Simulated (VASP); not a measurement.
# NaHF2 (R-3m) in VASP: further runs

The runs below take NaHF2 through single point, with PBEsol.

All numbers are computed with VASP 6.6.1; they aren't measurements. Logs are shortened: lines on timing, memory, paths and dates and some standing lists are left out, and cuts for length are marked.

**1. The cell of the first run**

It takes space group R-3m (No. 166, trigonal). Conventional cell: a = 3.478 Å, b = 3.478 Å, c = 13.732 Å, α = 90.00°, β = 90.00°, γ = 120.00°. Na (site symmetry -3m) has 6 F at 2.31 Å and 6 H at 3.04 Å within 3.1 Å. H (site symmetry -3m) has 2 F at 1.14 Å within 1.5 Å. F (site symmetry 3m) has 1 H at 1.14 Å within 1.5 Å.

**2. Single point, PBEsol**

Contents of INCAR:

```
SYSTEM = NaHF2
PREC = Accurate
ENCUT = 1130
EDIFF = 1E-6
ISMEAR = -1
SIGMA = 0.1
LREAL = .False.
LASPH = .True.
NELM = 120
ALGO = Normal
ISIF = 2
LWAVE = .False.
LCHARG = .False.
GGA = PS
NBANDS = 20
GGA_COMPAT = .False.
```

Contents of KPOINTS:

```
Automatic mesh
0
Gamma
  12 12 12
  0 0 0
```

Contents of POSCAR:

```
NaHF2
1.0
    1.7390891686      1.0040635997      4.5772961246
   -1.7390891686      1.0040635997      4.5772961246
    0.0000000000     -2.0081271993      4.5772961246
Na H F
1 1 2
Direct
    0.0000000000      0.0000000000      0.0000000000
    0.5000000000      0.5000000000      0.5000000000
    0.4168324834      0.4168324834      0.4168324834
    0.5831675166      0.5831675166      0.5831675166
```

Potentials or basis: VASP PAW PBE potentials, release 64 (Na_sv, H, F).

Command:

```sh
cat potpaw_PBE.64/Na_sv/POTCAR potpaw_PBE.64/H/POTCAR potpaw_PBE.64/F/POTCAR > POTCAR
mpirun -np 1 vasp_std > vasp.out
```

OUTCAR:

```text
SYSTEM = NaHF2
   PREC = Accurate
   ENCUT = 1130
   EDIFF = 1E-6
   ISMEAR = -1
   LREAL = .False.
   LASPH = .True.
   NELM = 120
   ISIF = 2
   GGA = PS

 ion  position               nearest neighbor table
   1  0.000  0.000  0.000-
   2  0.500  0.500  0.500-   3 1.14   4 1.14
   3  0.417  0.417  0.417-   2 1.14
   4  0.583  0.583  0.583-   2 1.14

  LATTYP: Found a trigonal (rhomboedric) cell.
 ALAT       =     4.9984212168
 COS(alpha) =     0.7578926392

  Lattice vectors:

 A1 = (   1.7390891686,   1.0040635997,   4.5772961246)
 A2 = (  -1.7390891686,   1.0040635997,   4.5772961246)
 A3 = (   0.0000000000,  -2.0081271993,   4.5772961246)

Analysis of symmetry for initial positions (statically):
=====================================================================
 Subroutine PRICEL returns:
 Original cell was already a primitive cell.

 Routine SETGRP: Setting up the symmetry group for a
 trigonal (rhombohedral) supercell.

 Subroutine GETGRP returns: Found 12 space group operations
 (whereof 12 operations were pure point group operations)
 out of a pool of 12 trial point group operations.

The static configuration has the point symmetry D_3d.

Analysis of symmetry for dynamics (positions and initial velocities):
=====================================================================
 Subroutine PRICEL returns:
 Original cell was already a primitive cell.

 Routine SETGRP: Setting up the symmetry group for a
 trigonal (rhombohedral) supercell.

 Subroutine GETGRP returns: Found 12 space group operations
 (whereof 12 operations were pure point group operations)
 out of a pool of 12 trial point group operations.

The dynamic configuration has the point symmetry D_3d.

 Subroutine INISYM returns: Found 12 space group operations
 (whereof 12 operations are pure point group operations),
 and found     1 'primitive' translations

----------------------------------------------------------------------------------------

                                     Primitive cell

  volume of cell :      47.9560

  direct lattice vectors                    reciprocal lattice vectors
[... 83 lines left out ...]
   ISTART =      0    job   : 0-new  1-cont  2-samecut
   ICHARG =      2    charge: 1-file 2-atom 10-const
   ISPIN  =      1    spin polarized calculation?
   LNONCOLLINEAR =      F non collinear calculations
   LSORBIT =      F    spin-orbit coupling
   LASPH  =      T    aspherical Exc in radial PAW
   ENCUT  = 1130.0 eV  83.05 Ry    9.11 a.u.  13.70 13.70 13.70*2*pi/ulx,y,z
   NELM   =    120;   NELMIN=  2; NELMDL= -5     # of ELM steps
   EDIFF  = 0.1E-05   stopping-criterion for ELM
   LREAL  =      F    real-space projection
   EDIFFG = 0.1E-04   stopping-criterion for IOM
   NSW    =      0    number of steps for IOM
   IBRION =     -1    ionic relax: 0-MD 1-quasi-New 2-CG
   NFREE  =      0    steps in history (QN), initial steepest desc. (CG)
   ISIF   =      2    stress and relaxation
   ISYM   =      2    0-nonsym 1-usesym 2-fastsym
   POTIM  = 0.5000    time-step for ionic-motion
   TEBEG  =    0.0;   TEEND  =   0.0 temperature during run
   PSTRESS=    0.0 pullay stress
   NELECT =      24.0000    total number of electrons
   NUPDOWN=      -1.0000    fix difference up-down
   EMIN   =  10.00;   EMAX   =-10.00  energy-range for DOS
   EFERMI =   0.00;   METHOD = LEGACY
   ISMEAR =    -1;   SIGMA  =   0.10  broadening in eV -4-tet -1-fermi 0-gaus
   EFERMI_NEDOS =   21; number of points for ismear=-14 and -15
   IALGO  =     38    algorithm
   IMIX   =      4    mixing-type and parameters
     AMIX     =   0.40;   BMIX     =  1.00
     AMIX_MAG =   1.60;   BMIX_MAG =  1.00
  volume/ion in A,a.u.               =      11.99        80.91
  Fermi-wavevector in a.u.,A,eV,Ry     =   1.299763  2.456196 22.985459  1.689384
  Thomas-Fermi vector in A             =   2.431006
   LORBIT       =      0    0 simple, 1 ext, 2 COOP (PROOUT), +10 PAW based schemes
   GGA     = PS    functional components
   LHFCALC =     F    Hartree Fock is set to
   AEXX    =    0.0000 exact exchange contribution
   IVDW    =     0    specifies the selected vdW correction
   LEPSILON=     F    determine dielectric tensor
   LRPA    =     F    only Hartree local field effects (RPA)
 non-spin polarized calculation
  energy-cutoff  :     1130.00
  volume of cell :       47.96
 maximum number of plane-waves:      4174
   NGX = 27   NGY = 27   NGZ = 27

 number of electron      24.0000001 magnetization

 Free energy of the ion-electron system (eV)
  ---------------------------------------------------
  ext. energy  EPLUGINS =         0.00000000
  ---------------------------------------------------
  free energy    TOTEN  =       -17.72636183 eV

  energy without entropy =      -17.72636183  energy(sigma->0) =      -17.72636183

 E-fermi :  -1.4996     XC(G=0):  -8.1517

 val. band max:       -3.7573634142   @ k =   0.5000   0.5000   0.5000
 cond. band min:       3.1287500486   @ k =   0.0000   0.0000   0.0000
 fundamental gap:      6.8861134627
 Fermi energy:        -1.4995984320

 k-point     1 :       0.0000    0.0000    0.0000
  band No.  band energies     occupation
      1     -50.0100      2.00000
      2     -24.1350      2.00000
      3     -23.0618      2.00000
      4     -22.0747      2.00000
      5     -22.0747      2.00000
      6     -21.8615      2.00000
[... 541 lines left out ...]
     19      15.4947      0.00000
     20      16.0607      0.00000

 [... further k-points ...]

------------------------ aborting loop because EDIFF is reached ----------------------------------------

  FORCE on cell =-STRESS in cart. coord.  units (eV):
  Direction    XX          YY          ZZ          XY          YZ          ZX
  --------------------------------------------------------------------------------------
  -------------------------------------------------------------------------------------
  Total       -0.0484747     -0.0484747      0.0876028      0.0000000      0.0000000     -0.0000000
  in kB       -1.6195067     -1.6195067      2.9267464      0.0000000      0.0000000     -0.0000000
  external PRESSURE =      -0.1040890 kB  Pullay stress =       0.0000000 kB

 VOLUME and BASIS-vectors are now :
 -----------------------------------------------------------------------------
  energy-cutoff  :     1130.00
  volume of cell :       47.96
      direct lattice vectors                 reciprocal lattice vectors
     1.739089169  1.004063600  4.577296125     0.287506822  0.165992141  0.072823196
    -1.739089169  1.004063600  4.577296125    -0.287506822  0.165992141  0.072823196
     0.000000000 -2.008127199  4.577296125     0.000000000 -0.331984282  0.072823196

 POSITION                                       TOTAL-FORCE (eV/Angst)
 -----------------------------------------------------------------------------------
      0.00000      0.00000      0.00000         0.000000      0.000000      0.000000
      0.00000      0.00000      6.86594         0.000000      0.000000      0.000000
      0.00000      0.00000      5.72390        -0.000000     -0.000000     -0.045233
      0.00000      0.00000      8.00799        -0.000000      0.000000      0.045233
 -----------------------------------------------------------------------------------
    total drift:                                0.000000     -0.000000      0.000000

  FREE ENERGIE OF THE ION-ELECTRON SYSTEM (eV)
  ---------------------------------------------------
  free  energy   TOTEN  =       -17.7263618287 eV

  energy  without entropy=      -17.7263618285  energy(sigma->0) =      -17.72636183
```

OSZICAR:

```text
N       E                     dE             d eps       ncg     rms          rms(c)
DAV:   1     0.298155550741E+03    0.29816E+03   -0.20226E+04  7560   0.212E+03
DAV:   2    -0.267900869099E+01   -0.30083E+03   -0.28751E+03  8240   0.439E+02
DAV:   3    -0.184368715404E+02   -0.15758E+02   -0.15686E+02 10152   0.102E+02
DAV:   4    -0.188447327411E+02   -0.40786E+00   -0.40741E+00 10080   0.146E+01
DAV:   5    -0.188530877075E+02   -0.83550E-02   -0.83547E-02  9740   0.181E+00    0.640E+00
DAV:   6    -0.177299037136E+02    0.11232E+01   -0.34058E+00  8232   0.129E+01    0.224E+00
DAV:   7    -0.177163720132E+02    0.13532E-01   -0.75308E-02  8396   0.221E+00    0.139E+00
DAV:   8    -0.177239167649E+02   -0.75448E-02   -0.40836E-02  7788   0.207E+00    0.205E-01
DAV:   9    -0.177252463121E+02   -0.13295E-02   -0.44924E-03  9596   0.494E-01    0.927E-02
DAV:  10    -0.177263197745E+02   -0.10735E-02   -0.92420E-04  7736   0.251E-01    0.175E-02
DAV:  11    -0.177263488126E+02   -0.29038E-04   -0.65037E-05  9132   0.632E-02    0.133E-02
DAV:  12    -0.177263619421E+02   -0.13130E-04   -0.23068E-05  7800   0.394E-02    0.622E-03
DAV:  13    -0.177263618287E+02    0.11338E-06   -0.18205E-06  8808   0.122E-02
   1 F= -.17726362E+02 E0= -.17726362E+02  d E =-.218609E-09
```

stdout:

```text
POSCAR found type information on POSCAR NaH F
 POSCAR found :  3 types and       4 ions
 scaLAPACK will be used
 -----------------------------------------------------------------------------
|                                                                             |
|                                                                             |
|     You enforced a specific xc type in the INCAR file but a different       |
|     I HOPE YOU KNOW WHAT YOU ARE DOING!                                     |
|                                                                             |
 -----------------------------------------------------------------------------

 LDA part: xc-table for (Slater+PW92), standard interpolation
 POSCAR, INCAR and KPOINTS ok, starting setup
 FFT: planning ... GRIDC
 FFT: planning ... GRID_SOFT
 FFT: planning ... GRID
 WAVECAR not read
 entering main loop
```

Wall time 10 min (1 thread of AMD EPYC 9R45 (Zen 5), shared host); peak memory 0.74 GiB.

What came out:

```
Free energy            : -17.7264 eV
Pressure               : 0.0 GPa
Largest force          : 0.045 eV/Å
Band gap on the k mesh : 6.89 eV (least direct gap 7.06 eV)
```

Forces in eV/Å, atoms in the order of the input:
```
Na   0.000  0.000  0.000
H    0.000  0.000  0.000
F    0.000  0.000 -0.045
F    0.000  0.000  0.045
```

Stress tensor (GPa, compression positive):
```
-0.16  0.00  0.00
 0.00 -0.16  0.00
 0.00  0.00  0.29
```

Caveat: the PAW data sets were made with another functional, which shifts forces and pressure a little. A k mesh can miss the band edges.

**3. Single point, PBEsol**

Contents of INCAR:

```
PREC     = Accurate       # precision mode
ENCUT    = 520            # plane-wave cutoff, eV
EDIFF    = 1E-6           # SCF threshold, eV
ISMEAR   = 0              # smearing method
SIGMA    = 0.01           # smearing width, eV
LREAL    = F              # projectors in reciprocal space
LASPH    = T              # aspherical terms in the spheres
NELM     = 100            # most SCF steps
ALGO     = Normal         # electronic algorithm
ISIF     = 2              # what is computed and relaxed
LWAVE    = F              # write WAVECAR
LCHARG   = T              # write CHGCAR
GGA      = PS             # functional
LELF     = T              # ELF
LVHAR    = T            
NBANDS   = 19             # bands
```

Contents of KPOINTS:

```
Automatic mesh
0
Gamma
  8 8 8
```

POSCAR, as its differences from that of step 2:

```diff
@@ -2,4 +2,4 @@
 1.0
-    1.7390891686      1.0040635997      4.5772961246
-   -1.7390891686      1.0040635997      4.5772961246
+    1.7390891686      1.0040635996      4.5772961246
+   -1.7390891686      1.0040635996      4.5772961246
     0.0000000000     -2.0081271993      4.5772961246
```

Potentials or basis: VASP PAW PBE potentials, release 64 (Na_pv, H, F).

Command:

```sh
cat potpaw_PBE.64/Na_pv/POTCAR potpaw_PBE.64/H/POTCAR potpaw_PBE.64/F/POTCAR > POTCAR
mpirun -np 1 vasp_std > vasp.out
```

OUTCAR:

```text
PREC = Accurate
   ENCUT = 520
   EDIFF = 1E-6
   ISMEAR = 0
   LREAL = F
   LASPH = T
   NELM = 100
   ISIF = 2
   GGA = PS

 ion  position               nearest neighbor table
   1  0.000  0.000  0.000-   4 2.31   3 2.31   4 2.31   4 2.31   3 2.31   3 2.31
   2  0.500  0.500  0.500-   3 1.14   4 1.14
   3  0.417  0.417  0.417-   2 1.14   1 2.31   1 2.31   1 2.31
   4  0.583  0.583  0.583-   2 1.14   1 2.31   1 2.31   1 2.31

  LATTYP: Found a trigonal (rhomboedric) cell.
[... 728 lines left out ...]
  Direction    XX          YY          ZZ          XY          YZ          ZX
  --------------------------------------------------------------------------------------
  -------------------------------------------------------------------------------------
  Total       -0.0675060     -0.0675060      0.1175375      0.0000000     -0.0000000     -0.0000000
  in kB       -2.2553287     -2.2553287      3.9268432      0.0000000     -0.0000000     -0.0000000
  external PRESSURE =      -0.1946047 kB  Pullay stress =       0.0000000 kB

 VOLUME and BASIS-vectors are now :
 -----------------------------------------------------------------------------
  energy-cutoff  :      520.00
  volume of cell :       47.96
      direct lattice vectors                 reciprocal lattice vectors
     1.739089169  1.004063600  4.577296125     0.287506822  0.165992141  0.072823196
    -1.739089169  1.004063600  4.577296125    -0.287506822  0.165992141  0.072823196
     0.000000000 -2.008127199  4.577296125     0.000000000 -0.331984282  0.072823196

 POSITION                                       TOTAL-FORCE (eV/Angst)
 -----------------------------------------------------------------------------------
      0.00000      0.00000      0.00000         0.000000     -0.000000      0.000000
      0.00000     -0.00000      6.86594        -0.000000     -0.000000     -0.000000
      0.00000     -0.00000      5.72390         0.000000      0.000000     -0.062763
      0.00000     -0.00000      8.00799         0.000000     -0.000000      0.062763
 -----------------------------------------------------------------------------------
    total drift:                                0.000000     -0.000000      0.000000

  FREE ENERGIE OF THE ION-ELECTRON SYSTEM (eV)
  ---------------------------------------------------
  free  energy   TOTEN  =       -17.7029208902 eV

  energy  without entropy=      -17.7029208902  energy(sigma->0) =      -17.70292089
```

OSZICAR:

```text
N       E                     dE             d eps       ncg     rms          rms(c)
DAV:   1     0.196530205133E+03    0.19653E+03   -0.12027E+04  2527   0.125E+03
DAV:   2    -0.414246515440E+01   -0.20067E+03   -0.19039E+03  2644   0.370E+02
DAV:   3    -0.186433532583E+02   -0.14501E+02   -0.14441E+02  2996   0.966E+01
DAV:   4    -0.188289679406E+02   -0.18561E+00   -0.18553E+00  2931   0.117E+01
DAV:   5    -0.188312520190E+02   -0.22841E-02   -0.22840E-02  2834   0.127E+00    0.637E+00
DAV:   6    -0.177052361608E+02    0.11260E+01   -0.32140E+00  2744   0.144E+01    0.221E+00
DAV:   7    -0.176914601620E+02    0.13776E-01   -0.59527E-02  2603   0.205E+00    0.137E+00
DAV:   8    -0.177002357811E+02   -0.87756E-02   -0.35842E-02  2597   0.217E+00    0.175E-01
DAV:   9    -0.177019112088E+02   -0.16754E-02   -0.39916E-03  2836   0.500E-01    0.880E-02
DAV:  10    -0.177028975968E+02   -0.98639E-03   -0.76166E-04  2512   0.269E-01    0.204E-02
DAV:  11    -0.177029082866E+02   -0.10690E-04   -0.58859E-05  2992   0.701E-02    0.117E-02
DAV:  12    -0.177029209701E+02   -0.12684E-04   -0.19808E-05  2536   0.366E-02    0.587E-03
DAV:  13    -0.177029208902E+02    0.79939E-07   -0.19141E-06  2629   0.150E-02
   1 F= -.17702921E+02 E0= -.17702921E+02  d E =-.141457E-21
```

stdout:

```text
POSCAR found type information on POSCAR NaH F
 POSCAR found :  3 types and       4 ions
 scaLAPACK will be used
 -----------------------------------------------------------------------------
|                                                                             |
|                                                                             |
|     You enforced a specific xc type in the INCAR file but a different       |
|     I HOPE YOU KNOW WHAT YOU ARE DOING!                                     |
|                                                                             |
 -----------------------------------------------------------------------------

 LDA part: xc-table for (Slater+PW92), standard interpolation
 POSCAR, INCAR and KPOINTS ok, starting setup
 FFT: planning ... GRIDC
 FFT: planning ... GRID_SOFT
 FFT: planning ... GRID
 WAVECAR not read
 entering main loop
```

Wall time 2.7 min (1 thread of Intel Xeon 8481C, shared host); peak memory 0.25 GiB.

What came out:

| Quantity | Value |
| --- | --- |
| Free energy | -17.7029 eV |
| Pressure | 0.0 GPa |
| Largest force | 0.063 eV/Å |
| Band gap on the k mesh | 6.88 eV (least direct gap 7.05 eV) |

Forces on the atoms (eV/Å):
```
Na   0.000  0.000  0.000
H    0.000  0.000  0.000
F    0.000  0.000 -0.063
F    0.000  0.000  0.063
```

Levels at points of the mesh, in eV from the valence-band top:
```
           k point  band 8  band 9  band 10  band 11  band 12  band 13  band 14  band 15
(0.00, 0.00, 0.00)   -0.50   -0.24    -0.24    -0.17     6.88    13.21    14.46    17.39
(0.50, 0.00, 0.00)   -0.66   -0.51    -0.36    -0.33    11.02    11.76    15.21    15.51
(0.50, 0.50, 0.00)   -0.85   -0.81    -0.54    -0.12    11.92    12.09    13.62    13.77
(0.50, 0.50, 0.50)   -0.72   -0.72     0.00     0.00     8.64     9.80    16.18    19.16
```

Caveat: the PAW data sets were made with another functional, which shifts forces and pressure a little.

(Continued in part 2 of 2.)
